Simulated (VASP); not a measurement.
# Au (I4_1/amd) in VASP: notebook

Runs on Au. Level: PBEsol. Tasks: single point, relaxation of cell and atoms.

Program: VASP 6.6.1. These are calculated values, not measurements. Logs are shortened: lines on timing, memory, paths and dates and some standing lists are left out, and cuts for length are marked.

### Step 1. The cell of the first run

It takes space group I4_1/amd (No. 141, tetragonal). Conventional cell: a = 5.854 Å, b = 5.854 Å, c = 3.086 Å, α = 90.00°, β = 90.00°, γ = 90.00°. Au (site symmetry -4m2) has 10 Au at 3.03 to 3.73 Å within 4.0 Å.

### Step 2. Single point, PBEsol

INCAR

```
PREC = Accurate
ENCUT = 520
EDIFF = 1E-7
ISMEAR = 0
SIGMA = 0.1
LREAL = False
LASPH = True
NELM = 80
ALGO = Normal
ISIF = 2
LWAVE = False
LCHARG = True
GGA = PS
LELF = True
LVHAR = True
NBANDS = 18
```

KPOINTS

```
Automatic mesh
0
Gamma
  6 6 6
```

POSCAR

```
Au
1.0
   -2.9270896287      2.9270896287      1.5431055980
    2.9270896287     -2.9270896287      1.5431055980
    2.9270896287      2.9270896287     -1.5431055980
Au
2
Direct
    0.7500000000      0.2500000000      0.5000000000
    0.0000000000      0.0000000000      0.0000000000
```

Potentials or basis: VASP PAW PBE potentials, release 64 (Au).

The run is started by

```bash
$ cat potpaw_PBE.64/Au/POTCAR > POTCAR
$ mpirun -np 1 vasp_std > vasp.out
```

OUTCAR:

```text
PREC = Accurate
   ENCUT = 520
   EDIFF = 1E-7
   ISMEAR = 0
   LREAL = False
   LASPH = True
   NELM = 80
   ISIF = 2
   GGA = PS

 ion  position               nearest neighbor table
   1  0.750  0.250  0.500-   2 3.03   2 3.03   2 3.03   2 3.03
   2  0.000  0.000  0.000-   1 3.03   1 3.03   1 3.03   1 3.03

  LATTYP: Found a body centered tetragonal cell.
 ALAT       =     5.8541792574
 C/A-ratio  =     0.5271808498

  Lattice vectors:

 A1 = (  -2.9270896287,   2.9270896287,   1.5431055980)
 A2 = (   2.9270896287,  -2.9270896287,   1.5431055980)
 A3 = (   2.9270896287,   2.9270896287,  -1.5431055980)

Analysis of symmetry for initial positions (statically):
=====================================================================
 Subroutine PRICEL returns:
 Original cell was already a primitive cell.

 Routine SETGRP: Setting up the symmetry group for a
 body centered tetragonal supercell.

 Subroutine GETGRP returns: Found 16 space group operations
 (whereof  8 operations were pure point group operations)
 out of a pool of 16 trial point group operations.

The static configuration has the point symmetry D_2d.
 The point group associated with its full space group is D_4h.

Analysis of symmetry for dynamics (positions and initial velocities):
=====================================================================
 Subroutine PRICEL returns:
 Original cell was already a primitive cell.

 Routine SETGRP: Setting up the symmetry group for a
 body centered tetragonal supercell.

 Subroutine GETGRP returns: Found 16 space group operations
 (whereof  8 operations were pure point group operations)
 out of a pool of 16 trial point group operations.

The dynamic configuration has the point symmetry D_2d.
 The point group associated with its full space group is D_4h.

 Subroutine INISYM returns: Found 16 space group operations
 (whereof  8 operations are pure point group operations),
 and found     1 'primitive' translations

----------------------------------------------------------------------------------------

                                     Primitive cell

  volume of cell :      52.8844

  direct lattice vectors                    reciprocal lattice vectors
    -2.927089629  2.927089629  1.543105598     0.000000000  0.170818138  0.324021895
     2.927089629 -2.927089629  1.543105598     0.170818138  0.000000000  0.324021895
     2.927089629  2.927089629 -1.543105598     0.170818138  0.170818138  0.000000000

  length of vectors
     4.417791561  4.417791561  4.417791561     0.366290902  0.366290902  0.241573327

  position of ions in fractional coordinates (direct lattice)
     0.750000000  0.250000000  0.500000000
     0.000000000  0.000000000  0.000000000

  ion indices of the primitive-cell ions
   primitive index   ion index
                 1           1
                 2           2

----------------------------------------------------------------------------------------

 KPOINTS: Automatic mesh

Automatic generation of k-mesh.
 Grid dimensions read from file:
 generate k-points for:    6    6    6

 Generating k-lattice:

  Cartesian coordinates                     Fractional coordinates (reciprocal lattice)
     0.000000000  0.028469690  0.054003649     0.166666667  0.000000000 -0.000000000
     0.028469690  0.000000000  0.054003649     0.000000000  0.166666667 -0.000000000
     0.028469690  0.028469690  0.000000000     0.000000000  0.000000000  0.166666667

  Length of vectors
     0.061048484  0.061048484  0.040262221

  Shift w.r.t. Gamma in fractional coordinates (k-lattice)
     0.000000000  0.000000000  0.000000000

 Subroutine IBZKPT returns following result:
 ===========================================

 Found     30 irreducible k-points:

 Following reciprocal coordinates:
            Coordinates               Weight
  0.000000  0.000000  0.000000      1.000000
  0.166667  0.000000  0.000000      8.000000
  0.333333  0.000000 -0.000000      8.000000
  0.500000  0.000000  0.000000      4.000000
  0.166667  0.166667 -0.000000      8.000000
  0.333333  0.166667 -0.000000     16.000000
[... 16 lines left out ...]
 -0.333333 -0.333333  0.166667      8.000000
 -0.166667 -0.333333  0.166667      8.000000
 [... further k-points ...]
   k-points           NKPTS =     30   k-points in BZ     NKDIM =     30   number of bands    NBANDS=     18
   number of dos      NEDOS =    301   number of ions     NIONS =      2
   total plane-waves  NPLWV =  46656
   dimension x,y,z NGX =    36 NGY =   36 NGZ =   36
   dimension x,y,z NGXF=    72 NGYF=   72 NGZF=   72
   ions per type =               2
   NGX,Y,Z   is equivalent  to a cutoff of  13.55, 13.55, 13.55 a.u.
   NGXF,Y,Z  is equivalent  to a cutoff of  27.09, 27.09, 27.09 a.u.
 SYSTEM =  unknown system
   PREC   = accura    normal or accurate (medium, high low for compatibility)
   ISTART =      0    job   : 0-new  1-cont  2-samecut
   ICHARG =      2    charge: 1-file 2-atom 10-const
   ISPIN  =      1    spin polarized calculation?
   LNONCOLLINEAR =      F non collinear calculations
   LSORBIT =      F    spin-orbit coupling
   LASPH  =      T    aspherical Exc in radial PAW
   ENCUT  =  520.0 eV  38.22 Ry    6.18 a.u.   8.21  8.21  8.21*2*pi/ulx,y,z
   NELM   =     80;   NELMIN=  2; NELMDL= -5     # of ELM steps
   EDIFF  = 0.1E-06   stopping-criterion for ELM
   LREAL  =      F    real-space projection
   EDIFFG = 0.1E-05   stopping-criterion for IOM
   NSW    =      0    number of steps for IOM
   IBRION =     -1    ionic relax: 0-MD 1-quasi-New 2-CG
   NFREE  =      0    steps in history (QN), initial steepest desc. (CG)
   ISIF   =      2    stress and relaxation
   ISYM   =      2    0-nonsym 1-usesym 2-fastsym
   POTIM  = 0.5000    time-step for ionic-motion
   TEBEG  =    0.0;   TEEND  =   0.0 temperature during run
   PSTRESS=    0.0 pullay stress
   NELECT =      22.0000    total number of electrons
   NUPDOWN=      -1.0000    fix difference up-down
   EMIN   =  10.00;   EMAX   =-10.00  energy-range for DOS
   EFERMI =   0.00;   METHOD = LEGACY
   ISMEAR =     0;   SIGMA  =   0.10  broadening in eV -4-tet -1-fermi 0-gaus
   EFERMI_NEDOS =   21; number of points for ismear=-14 and -15
   IALGO  =     38    algorithm
   IMIX   =      4    mixing-type and parameters
     AMIX     =   0.40;   BMIX     =  1.00
     AMIX_MAG =   1.60;   BMIX_MAG =  1.00
  volume/ion in A,a.u.               =      26.44       178.44
  Fermi-wavevector in a.u.,A,eV,Ry     =   1.222099  2.309433 20.320665  1.493527
  Thomas-Fermi vector in A             =   2.357258
   LORBIT       =      0    0 simple, 1 ext, 2 COOP (PROOUT), +10 PAW based schemes
   GGA     = PS    functional components
   LHFCALC =     F    Hartree Fock is set to
   AEXX    =    0.0000 exact exchange contribution
   IVDW    =     0    specifies the selected vdW correction
   LEPSILON=     F    determine dielectric tensor
   LRPA    =     F    only Hartree local field effects (RPA)
 non-spin polarized calculation
 Gauss-broadening in eV      SIGMA  =   0.10
  energy-cutoff  :      520.00
  volume of cell :       52.88
 maximum number of plane-waves:      1445
 NGX is ok and might be reduce to    36
   NGX = 17   NGY = 17   NGZ = 17

 number of electron      22.0000000 magnetization

 Free energy of the ion-electron system (eV)
  ---------------------------------------------------
  ext. energy  EPLUGINS =         0.00000000
  ---------------------------------------------------
  free energy    TOTEN  =        -6.11603919 eV

  energy without entropy =       -6.10822154  energy(sigma->0) =       -6.11213037

 E-fermi :   3.4043     XC(G=0): -10.3532

 val. band max:        3.3926448744   @ k =  -0.3333   0.3333   0.1667
 cond. band min:       3.4145007256   @ k =   0.3333   0.3333  -0.0000
 fundamental gap:      0.0218558512
 Fermi energy:         3.4042983842

 k-point     1 :       0.0000    0.0000    0.0000
  band No.  band energies     occupation
      1      -2.6702      2.00000
      2      -0.5474      2.00000
      3      -0.5423      2.00000
      4      -0.4607      2.00000
      5      -0.1751      2.00000
      6       1.3116      2.00000
[... 10 lines left out ...]
     17      16.3128      0.00000
     18      19.2369      0.00000

 k-point     2 :       0.1667    0.0000    0.0000
  band No.  band energies     occupation
      1      -2.0262      2.00000
      2      -0.4595      2.00000
      3      -0.3508      2.00000
      4       0.0454      2.00000
      5       0.1322      2.00000
      6       0.8070      2.00000
[... 10 lines left out ...]
     17      15.5717      0.00000
     18      16.0960      0.00000

 k-point     3 :       0.3333    0.0000   -0.0000
  band No.  band energies     occupation
      1      -0.7989      2.00000
      2      -0.3134      2.00000
      3      -0.1561      2.00000
      4       0.2917      2.00000
      5       0.4370      2.00000
      6       0.7453      2.00000
[... 10 lines left out ...]
     17      14.4954      0.00000
     18      14.5959      0.00000

 k-point     4 :       0.5000    0.0000    0.0000
  band No.  band energies     occupation
      1      -0.5731      2.00000
      2      -0.3421      2.00000
      3      -0.1580      2.00000
      4      -0.1096      2.00000
      5       0.7019      2.00000
      6       0.7289      2.00000
[... 375 lines left out ...]
      4       0.1793      2.00000
      5       0.7722      2.00000
      6       0.8452      2.00000
[... 10 lines left out ...]
     17      15.6598      0.00000
     18      18.3974      0.00000

 k-point    23 :      -0.3333   -0.3333    0.1667
  band No.  band energies     occupation
      1      -0.3521      2.00000
      2      -0.3337      2.00000
      3       0.0690      2.00000
      4       0.4290      2.00000
      5       0.5134      2.00000
      6       0.7328      2.00000
[... 10 lines left out ...]
     17      16.9219      0.00000
     18      17.7079      0.00000

 k-point    24 :      -0.1667   -0.3333    0.1667
  band No.  band energies     occupation
      1      -0.5022      2.00000
      2      -0.2601      2.00000
      3      -0.2324      2.00000
      4       0.2727      2.00000
      5       0.4414      2.00000
      6       0.5216      2.00000
[... 10 lines left out ...]
     17      14.1261      0.00000
     18      15.3512      0.00000

 [... further k-points ...]

------------------------ aborting loop because EDIFF is reached ----------------------------------------

  FORCE on cell =-STRESS in cart. coord.  units (eV):
  Direction    XX          YY          ZZ          XY          YZ          ZX
  --------------------------------------------------------------------------------------
  -------------------------------------------------------------------------------------
  Total       -5.4930958     -5.4930958     -7.1114610      0.0000000     -0.0000000      0.0000000
  in kB     -166.4179143   -166.4179143   -215.4476380      0.0000000     -0.0000000      0.0000000
  external PRESSURE =    -182.7611556 kB  Pullay stress =       0.0000000 kB

 VOLUME and BASIS-vectors are now :
 -----------------------------------------------------------------------------
  energy-cutoff  :      520.00
  volume of cell :       52.88
      direct lattice vectors                 reciprocal lattice vectors
    -2.927089629  2.927089629  1.543105598     0.000000000  0.170818138  0.324021895
     2.927089629 -2.927089629  1.543105598     0.170818138  0.000000000  0.324021895
     2.927089629  2.927089629 -1.543105598     0.170818138  0.170818138  0.000000000

 POSITION                                       TOTAL-FORCE (eV/Angst)
 -----------------------------------------------------------------------------------
     -0.00000      2.92709      0.77155         0.000000     -0.000000      0.000000
      0.00000      0.00000      0.00000        -0.000000      0.000000     -0.000000
 -----------------------------------------------------------------------------------
    total drift:                               -0.000000      0.000000     -0.000000

  FREE ENERGIE OF THE ION-ELECTRON SYSTEM (eV)
  ---------------------------------------------------
  free  energy   TOTEN  =        -6.1160391921 eV

  energy  without entropy=       -6.1082215404  energy(sigma->0) =       -6.11213037
```

Run time: 20 s. Hardware: 1 thread of AMD EPYC 9R45 (Zen 5), shared host; peak memory 0.18 GiB.

What came out:

```yaml
Free_energy: -6.1160 eV
Pressure: -18.3 GPa
Band_gap_on_the_k_mesh: zero (bands 11 and 12 overlap by 3.13 eV)
```

Stress tensor (GPa, compression positive):
```
-16.64   0.00   0.00
  0.00 -16.64   0.00
  0.00   0.00 -21.54
```

Caveat: the k points lie up to 0.38 Å⁻¹ apart, too coarse for converged energies and pressures of a metal; the PAW data sets were made with another functional, which shifts forces and pressure a little; spin-orbit coupling is left out, which moves the levels of the heavy elements.

### Step 3. Single point, PBEsol

This run uses another cell than the first one, of 18.63 Å³/atom.

INCAR

```
PREC = Accurate
ENCUT = 520
EDIFF = 1E-6
ISMEAR = 0
SIGMA = 0.1
LREAL = F
LASPH = T
NELM = 60
ALGO = Normal
ISIF = 2
LWAVE = F
LCHARG = T
GGA = PS
LELF = T
LVHAR = T
NBANDS = 18
```

KPOINTS

```
Automatic mesh
0
Gamma
  8 8 8
```

POSCAR

```
Au
1.0
   -2.6249114146      2.6249114146      1.3520389820
    2.6249114146     -2.6249114146      1.3520389820
    2.6249114146      2.6249114146     -1.3520389820
Au
2
Direct
    0.7500000000      0.2500000000      0.5000000000
    0.0000000000      0.0000000000      0.0000000000
```

Potentials or basis: VASP PAW PBE potentials, release 64 (Au).

The run is started by

```bash
$ cat potpaw_PBE.64/Au/POTCAR > POTCAR
$ mpirun -np 1 vasp_std > vasp.out
```

It took 21 s on 1 thread of AMD EPYC 9R45 (Zen 5), shared host; peak memory 0.15 GiB.

It converged, with:

```
Free energy            : -7.4668 eV
Pressure               : -0.4 GPa
Band gap on the k mesh : zero (bands 11 and 12 overlap by 4.58 eV)
```

Stress tensor (GPa, compression positive):
```
-0.48  0.00  0.00
 0.00 -0.48  0.00
 0.00  0.00 -0.16
```

Levels at points of the mesh, in eV from the Fermi level:
```csv
k point,band 9,band 10,band 11,band 12,band 13,band 14
"(0.00, 0.00, 0.00)",-2.46,-1.61,-0.73,3.82,3.82,7.30
"(0.50, 0.00, 0.00)",-1.99,-1.60,0.99,2.95,5.29,6.64
"(0.50, 0.50, 0.00)",-2.06,-2.06,-1.90,-1.90,9.70,9.70
"(0.50, 0.50, 0.50)",-2.33,-2.33,-1.02,-1.02,2.09,2.09
```

Caveat: the PAW data sets were made with another functional, which shifts forces and pressure a little; spin-orbit coupling is left out, which moves the levels of the heavy elements.

[end of part 1 of 2]
